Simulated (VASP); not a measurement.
# Y4N (Pm-3m) in VASP: notebook

Runs on Y4N. Level: PBE. Tasks: single point, relaxation of cell and atoms.

Everything below comes from runs of VASP 6.6.1. Logs are shortened: lines on timing, memory, paths and dates and some standing lists are left out, and cuts for length are marked.

## 1. The cell of the first run

Symmetry: Pm-3m, No. 221, cubic system. Conventional cell: a = 4.978 Å, b = 4.978 Å, c = 4.978 Å, α = 90.00°, β = 90.00°, γ = 90.00°. Y (site symmetry 4/mmm) has 2 N at 2.49 Å within 3.3 Å. Y (site symmetry m-3m) has 12 Y at 3.52 Å and 8 N at 4.31 Å within 4.6 Å. N (site symmetry m-3m) has 6 Y at 2.49 Å within 3.3 Å.

## 2. Single point, PBE

Contents of INCAR:

```
PREC = Accurate
ENCUT = 520
EDIFF = 1E-7
ISMEAR = 0
SIGMA = 0.1
LREAL = False
LASPH = True
NELM = 100
ALGO = Normal
ISIF = 2
LWAVE = False
LCHARG = False
GGA = PE
NBANDS = 32
```

Contents of KPOINTS:

```
regular mesh
0
Gamma
  8 8 8
```

Contents of POSCAR:

```
Y4N
1.0
    4.9783324696      0.0000000000      0.0000000000
    0.0000000000      4.9783324696      0.0000000000
    0.0000000000      0.0000000000      4.9783324696
Y N
4 1
Direct
    0.0000000000      0.5000000000      0.5000000000
    0.5000000000      0.5000000000      0.0000000000
    0.5000000000      0.0000000000      0.5000000000
    0.0000000000      0.0000000000      0.0000000000
    0.5000000000      0.5000000000      0.5000000000
```

Potentials or basis: VASP PAW PBE potentials, release 64 (Y_sv, N).

On the command line:

```
$ cat potpaw_PBE.64/Y_sv/POTCAR potpaw_PBE.64/N/POTCAR > POTCAR
$ mpirun -np 1 vasp_std > vasp.out
```

OUTCAR:

```text
PREC = Accurate
   ENCUT = 520
   EDIFF = 1E-7
   ISMEAR = 0
   LREAL = False
   LASPH = True
   NELM = 100
   ISIF = 2
   GGA = PE

 ion  position               nearest neighbor table
   1  0.000  0.500  0.500-   5 2.49   5 2.49   4 3.52   2 3.52   2 3.52   4 3.52   3 3.52   4 3.52
                             4 3.52   2 3.52   3 3.52   3 3.52   2 3.52   3 3.52
   2  0.500  0.500  0.000-   5 2.49   5 2.49   4 3.52   1 3.52   1 3.52   3 3.52   3 3.52   3 3.52
                             4 3.52   3 3.52   1 3.52   4 3.52   1 3.52   4 3.52
   3  0.500  0.000  0.500-   5 2.49   5 2.49   4 3.52   1 3.52   2 3.52   4 3.52   1 3.52   2 3.52
                             2 3.52   2 3.52   1 3.52   4 3.52   4 3.52   1 3.52
   4  0.000  0.000  0.000-   1 3.52   2 3.52   3 3.52   1 3.52   3 3.52   1 3.52   2 3.52   1 3.52
                             2 3.52   3 3.52   3 3.52   2 3.52
   5  0.500  0.500  0.500-   1 2.49   2 2.49   3 2.49   2 2.49   3 2.49   1 2.49

  LATTYP: Found a simple cubic cell.
 ALAT       =     4.9783324696

  Lattice vectors:

 A1 = (   4.9783324696,   0.0000000000,   0.0000000000)
 A2 = (   0.0000000000,   4.9783324696,   0.0000000000)
 A3 = (   0.0000000000,   0.0000000000,   4.9783324696)

Analysis of symmetry for initial positions (statically):
=====================================================================
 Subroutine PRICEL returns:
 Original cell was already a primitive cell.

 Routine SETGRP: Setting up the symmetry group for a
 simple cubic supercell.

 Subroutine GETGRP returns: Found 48 space group operations
 (whereof 48 operations were pure point group operations)
 out of a pool of 48 trial point group operations.

The static configuration has the point symmetry O_h .

Analysis of symmetry for dynamics (positions and initial velocities):
=====================================================================
 Subroutine PRICEL returns:
 Original cell was already a primitive cell.

 Routine SETGRP: Setting up the symmetry group for a
 simple cubic supercell.

 Subroutine GETGRP returns: Found 48 space group operations
 (whereof 48 operations were pure point group operations)
 out of a pool of 48 trial point group operations.

The dynamic configuration has the point symmetry O_h .

 Subroutine INISYM returns: Found 48 space group operations
 (whereof 48 operations are pure point group operations),
 and found     1 'primitive' translations

[... 94 lines left out ...]
   ISPIN  =      1    spin polarized calculation?
   LNONCOLLINEAR =      F non collinear calculations
   LSORBIT =      F    spin-orbit coupling
   LASPH  =      T    aspherical Exc in radial PAW
   ENCUT  =  520.0 eV  38.22 Ry    6.18 a.u.   9.26  9.26  9.26*2*pi/ulx,y,z
   NELM   =    100;   NELMIN=  2; NELMDL= -5     # of ELM steps
   EDIFF  = 0.1E-06   stopping-criterion for ELM
   LREAL  =      F    real-space projection
   EDIFFG = 0.1E-05   stopping-criterion for IOM
   NSW    =      0    number of steps for IOM
   IBRION =     -1    ionic relax: 0-MD 1-quasi-New 2-CG
   NFREE  =      0    steps in history (QN), initial steepest desc. (CG)
   ISIF   =      2    stress and relaxation
   ISYM   =      2    0-nonsym 1-usesym 2-fastsym
   POTIM  = 0.5000    time-step for ionic-motion
   TEBEG  =    0.0;   TEEND  =   0.0 temperature during run
   PSTRESS=    0.0 pullay stress
   NELECT =      49.0000    total number of electrons
   NUPDOWN=      -1.0000    fix difference up-down
   EMIN   =  10.00;   EMAX   =-10.00  energy-range for DOS
   EFERMI =   0.00;   METHOD = LEGACY
   ISMEAR =     0;   SIGMA  =   0.10  broadening in eV -4-tet -1-fermi 0-gaus
   EFERMI_NEDOS =   21; number of points for ismear=-14 and -15
   IALGO  =     38    algorithm
   IMIX   =      4    mixing-type and parameters
     AMIX     =   0.40;   BMIX     =  1.00
     AMIX_MAG =   1.60;   BMIX_MAG =  1.00
  volume/ion in A,a.u.               =      24.68       166.52
  Fermi-wavevector in a.u.,A,eV,Ry     =   1.203344  2.273990 19.701721  1.448036
  Thomas-Fermi vector in A             =   2.339100
   LORBIT       =      0    0 simple, 1 ext, 2 COOP (PROOUT), +10 PAW based schemes
   GGA     = PE    functional components
   LHFCALC =     F    Hartree Fock is set to
   AEXX    =    0.0000 exact exchange contribution
   IVDW    =     0    specifies the selected vdW correction
   LEPSILON=     F    determine dielectric tensor
   LRPA    =     F    only Hartree local field effects (RPA)
 non-spin polarized calculation
 Gauss-broadening in eV      SIGMA  =   0.10
  energy-cutoff  :      520.00
  volume of cell :      123.38
 maximum number of plane-waves:      3362
 NGX is ok and might be reduce to    40
   NGX = 19   NGY = 19   NGZ = 19

 number of electron      49.0000001 magnetization

 Free energy of the ion-electron system (eV)
  ---------------------------------------------------
  ext. energy  EPLUGINS =         0.00000000
  ---------------------------------------------------
  free energy    TOTEN  =       -36.71135169 eV

  energy without entropy =      -36.68228814  energy(sigma->0) =      -36.69681992

 E-fermi :   3.7577     XC(G=0): -10.0026

 val. band max:        3.7468951912   @ k =   0.3750   0.2500   0.1250
 cond. band min:       3.7676534657   @ k =   0.3750   0.2500   0.0000
 fundamental gap:      0.0207582745
 Fermi energy:         3.7576971785

 k-point     1 :       0.0000    0.0000    0.0000
  band No.  band energies     occupation
      1     -38.7878      2.00000
      2     -38.5641      2.00000
      3     -38.4885      2.00000
      4     -38.4885      2.00000
      5     -19.0137      2.00000
      6     -19.0137      2.00000
[... 829 lines left out ...]
     31       6.2181      0.00000
     32       6.3764      0.00000

 [... further k-points ...]
[... 5 lines left out ...]
  --------------------------------------------------------------------------------------
  -------------------------------------------------------------------------------------
  Total       -0.1016944     -0.1016944     -0.1016944      0.0000000      0.0000000      0.0000000
  in kB       -1.3205534     -1.3205534     -1.3205534      0.0000000      0.0000000      0.0000000
  external PRESSURE =      -1.3205534 kB  Pullay stress =       0.0000000 kB

 VOLUME and BASIS-vectors are now :
 -----------------------------------------------------------------------------
  energy-cutoff  :      520.00
  volume of cell :      123.38
      direct lattice vectors                 reciprocal lattice vectors
     4.978332470  0.000000000  0.000000000     0.200870473  0.000000000  0.000000000
     0.000000000  4.978332470  0.000000000     0.000000000  0.200870473  0.000000000
     0.000000000  0.000000000  4.978332470     0.000000000  0.000000000  0.200870473

 POSITION                                       TOTAL-FORCE (eV/Angst)
 -----------------------------------------------------------------------------------
      0.00000      2.48917      2.48917         0.000000      0.000000      0.000000
      2.48917      2.48917      0.00000         0.000000      0.000000      0.000000
      2.48917      0.00000      2.48917         0.000000      0.000000      0.000000
      0.00000      0.00000      0.00000         0.000000      0.000000      0.000000
      2.48917      2.48917      2.48917         0.000000      0.000000      0.000000
 -----------------------------------------------------------------------------------
    total drift:                                0.000000     -0.000000     -0.000000

  FREE ENERGIE OF THE ION-ELECTRON SYSTEM (eV)
  ---------------------------------------------------
  free  energy   TOTEN  =       -36.7113516918 eV

  energy  without entropy=      -36.6822881397  energy(sigma->0) =      -36.69681992
```

stdout:

```text
POSCAR found type information on POSCAR Y N
 POSCAR found :  2 types and       5 ions
 scaLAPACK will be used
 LDA part: xc-table for (Slater+PW92), standard interpolation
 POSCAR, INCAR and KPOINTS ok, starting setup
 FFT: planning ... GRIDC
 FFT: planning ... GRID_SOFT
 FFT: planning ... GRID
 WAVECAR not read
 entering main loop
```

It took 2.8 min on 1 thread of Intel Xeon Platinum 8259CL at 2.50GHz (Skylake/Cascade Lake), shared host; peak memory 0.32 GiB.

Results:

```
Free energy : -36.7114 eV
Pressure    : -0.1 GPa
```

## 3. Relaxation of cell and atoms, PBE

This run uses another cell than the first one, of 24.73 Å³/atom, 1.002 times its volume.

Contents of INCAR:

```
SYSTEM = Y4N
PREC = Accurate ; ENCUT = 600
EDIFF = 1E-7 ; ISMEAR = 0
SIGMA = 0.1 ; LREAL = .False.
LASPH = .True. ; NELM = 100
ALGO = Normal ; ISIF = 3
LWAVE = .False. ; LCHARG = .False.
GGA = PE ; IBRION = 2
NSW = 100 ; EDIFFG = -0.01
```

Contents of KPOINTS:

```
Automatic mesh
0
Gamma
  8 8 8
  0 0 0
```

Edit POSCAR of step 2 so:

```diff
@@ -2,5 +2,5 @@
 1.0
-    4.9783324696      0.0000000000      0.0000000000
-    0.0000000000      4.9783324696      0.0000000000
-    0.0000000000      0.0000000000      4.9783324696
+    4.9821284283      0.0000000000      0.0000000000
+    0.0000000000      4.9821284283      0.0000000000
+    0.0000000000      0.0000000000      4.9821284283
 Y N
```

Potentials or basis: VASP PAW PBE potentials, release 64 (Y_sv, N).

On the command line:

```
$ cat potpaw_PBE.64/Y_sv/POTCAR potpaw_PBE.64/N/POTCAR > POTCAR
$ mpirun -np 1 vasp_std > vasp.out
```

OUTCAR:

```text
SYSTEM = Y4N
   PREC = Accurate
   ENCUT = 600
   EDIFF = 1E-7
   ISMEAR = 0
   LREAL = .False.
   LASPH = .True.
   NELM = 100
   ISIF = 3
   GGA = PE
   IBRION = 2
   NSW = 100
   EDIFFG = -0.01

 ion  position               nearest neighbor table
   1  0.000  0.500  0.500-   5 2.49   5 2.49   4 3.52   2 3.52   2 3.52   4 3.52   3 3.52   4 3.52
                             4 3.52   2 3.52   3 3.52   3 3.52   2 3.52   3 3.52
   2  0.500  0.500  0.000-   5 2.49   5 2.49   4 3.52   1 3.52   1 3.52   3 3.52   3 3.52   3 3.52
                             4 3.52   3 3.52   1 3.52   4 3.52   1 3.52   4 3.52
   3  0.500  0.000  0.500-   5 2.49   5 2.49   4 3.52   1 3.52   2 3.52   4 3.52   1 3.52   2 3.52
                             2 3.52   2 3.52   1 3.52   4 3.52   4 3.52   1 3.52
   4  0.000  0.000  0.000-   1 3.52   2 3.52   3 3.52   1 3.52   3 3.52   1 3.52   2 3.52   1 3.52
                             2 3.52   3 3.52   3 3.52   2 3.52
   5  0.500  0.500  0.500-   1 2.49   2 2.49   3 2.49   2 2.49   3 2.49   1 2.49

  LATTYP: Found a simple cubic cell.
 ALAT       =     4.9821284283
[... 196 lines left out ...]
 Fermi energy:         3.7455363072

 k-point     1 :       0.0000    0.0000    0.0000
  band No.  band energies     occupation
      1     -38.8065      2.00000
      2     -38.5831      2.00000
      3     -38.5082      2.00000
      4     -38.5082      2.00000
      5     -19.0293      2.00000
      6     -19.0293      2.00000
[... 836 lines left out ...]
--------------------------------------- Ionic step        3  -------------------------------------------

 number of electron      49.0000001 magnetization

 Free energy of the ion-electron system (eV)
  ---------------------------------------------------
  ext. energy  EPLUGINS =         0.00000000
  ---------------------------------------------------
  free energy    TOTEN  =       -36.71330873 eV

  energy without entropy =      -36.68435532  energy(sigma->0) =      -36.69883202

 E-fermi :   3.7702     XC(G=0): -10.0125

 val. band max:        3.7586066877   @ k =   0.3750   0.2500   0.1250
 cond. band min:       3.7805252248   @ k =   0.3750   0.2500   0.0000
 fundamental gap:      0.0219185372
 Fermi energy:         3.7701510494

 k-point     1 :       0.0000    0.0000    0.0000
  band No.  band energies     occupation
      1     -38.7687      2.00000
      2     -38.5444      2.00000
      3     -38.4681      2.00000
      4     -38.4681      2.00000
      5     -18.9976      2.00000
      6     -18.9976      2.00000
[... 791 lines left out ...]
  FREE ENERGIE OF THE ION-ELECTRON SYSTEM (eV)
  ---------------------------------------------------
  free  energy   TOTEN  =       -36.7133087310 eV

  energy  without entropy=      -36.6843553163  energy(sigma->0) =      -36.69883202

 reached required accuracy - stopping structural energy minimisation
```

OSZICAR:

```text
N       E                     dE             d eps       ncg     rms          rms(c)
DAV:   1     0.300125854619E+03    0.30013E+03   -0.26692E+04  2030   0.181E+03
DAV:   2    -0.690908023039E+01   -0.30703E+03   -0.29687E+03  2237   0.408E+02
DAV:   3    -0.395794785793E+02   -0.32670E+02   -0.31467E+02  3212   0.814E+01
[... 35 lines left out ...]
DAV:   6    -0.367133086007E+02   -0.19311E-04   -0.57931E-05  2971   0.227E-02    0.912E-03
DAV:   7    -0.367133093670E+02   -0.76631E-06   -0.24688E-06  2466   0.793E-03    0.924E-03
DAV:   8    -0.367133089325E+02    0.43456E-06   -0.30393E-06  2585   0.652E-03    0.120E-03
DAV:   9    -0.367133087977E+02    0.13478E-06   -0.11901E-07  1262   0.223E-03    0.147E-03
DAV:  10    -0.367133087310E+02    0.66721E-07   -0.25313E-08  1130   0.937E-04
   3 F= -.36713309E+02 E0= -.36698832E+02  d E =-.545541E-03
```

CONTCAR:

```text
Y4N
   1.00000000000000
     4.9744015836969355   -0.0000000000000000    0.0000000000000000
    -0.0000000000000000    4.9744015836969355   -0.0000000000000000
    -0.0000000000000000   -0.0000000000000000    4.9744015836969355
  Y               N
     4     1
Direct
     0.0000000000000000    0.5000000000000000    0.5000000000000000
     0.5000000000000000    0.5000000000000000    0.0000000000000000
     0.5000000000000000    0.0000000000000000    0.5000000000000000
     0.0000000000000000    0.0000000000000000    0.0000000000000000
     0.5000000000000000    0.5000000000000000    0.5000000000000000

  0.00000000E+00  0.00000000E+00  0.00000000E+00
  0.00000000E+00  0.00000000E+00  0.00000000E+00
  0.00000000E+00  0.00000000E+00  0.00000000E+00
  0.00000000E+00  0.00000000E+00  0.00000000E+00
  0.00000000E+00  0.00000000E+00  0.00000000E+00
```

Run time: 6.7 min. Hardware: 1 thread of Intel Xeon Platinum 8259CL at 2.50GHz (Skylake/Cascade Lake), shared host; peak memory 0.34 GiB.

What came out:

```
Free energy                            : -36.7133 eV
Relaxed volume                         : 24.62 Å³/atom
Relaxed cell                           : a = 4.974 Å, b = 4.974 Å, c = 4.974 Å, α = 90.00°, β = 90.00°, γ = 90.00°
Space group after relaxing (to 0.05 Å) : Pm-3m (No. 221)
Energy gained by relaxing              : 0.1 meV/atom
Ionic steps                            : 3
Pressure after relaxing                : 0.0 GPa
```

Step by step:
```
step  energy change (eV)  largest force (eV/Å)  pressure (GPa)  volume (Å³)
   1              0.0000                0.0000           -0.30       123.66
   2             -0.0004                0.0000            0.14       122.83
   3             -0.0005                0.0000            0.00       123.09
```

Final structure:
```cif
data_structure
_symmetry_space_group_name_H-M 'P 1'
_symmetry_Int_Tables_number 1
_cell_length_a 4.9744
_cell_length_b 4.9744
_cell_length_c 4.9744
_cell_angle_alpha 90.000
_cell_angle_beta 90.000
_cell_angle_gamma 90.000
_cell_volume 123.09
loop_
_atom_site_label
_atom_site_type_symbol
_atom_site_fract_x
_atom_site_fract_y
_atom_site_fract_z
_atom_site_occupancy
Y1 Y 0.00000 0.50000 0.50000 1
Y2 Y 0.50000 0.50000 0.00000 1
Y3 Y 0.50000 0.00000 0.50000 1
Y4 Y 0.00000 0.00000 0.00000 1
N1 N 0.50000 0.50000 0.50000 1
```
